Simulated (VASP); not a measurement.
Input of a VASP 6.6.1 run:

INCAR

```
PREC     = Accurate       # precision mode
ENCUT    = 600            # plane-wave cutoff, eV
EDIFF    = 1E-6           # SCF threshold, eV
ISMEAR   = 0              # smearing method
SIGMA    = 0.1            # smearing width, eV
LREAL    = False          # projectors in reciprocal space
LASPH    = True           # aspherical terms in the spheres
NELM     = 120            # most SCF steps
ALGO     = Normal         # electronic algorithm
ISIF     = 2              # what is computed and relaxed
LWAVE    = False          # write WAVECAR
LCHARG   = False          # write CHGCAR
GGA      = PE             # functional
NBANDS   = 14             # bands
GGA_COMPAT= False
```

File KPOINTS:

```
regular mesh
0
Gamma
  18 18 18
```

File POSCAR:

```
AlCu
1.0
    0.0000000000      2.5246336562      2.5246336562
    2.5246336562      0.0000000000      2.5246336562
    2.5246336562      2.5246336562      0.0000000000
Al Cu
1 1
Direct
    0.0000000000      0.0000000000      0.0000000000
    0.5000000000      0.5000000000      0.5000000000
```

Potentials or basis: VASP PAW PBE potentials, release 64 (Al, Cu).

The run is started by

```sh
$ cat potpaw_PBE.64/Al/POTCAR potpaw_PBE.64/Cu/POTCAR > POTCAR
$ mpirun -np 1 vasp_std > vasp.out
```

Task: What does it give for the band gap on the k mesh?

Result: Zero (bands 7 and 8 overlap by 6.98 eV).

Task: Predict the pressure.

Result: 0.3 GPa.

Timing: the PBE single point behind this (2 atoms in its input) took 1.9 min (wall time) on one MPI rank of Intel Xeon 8481C. The host was shared with other jobs.
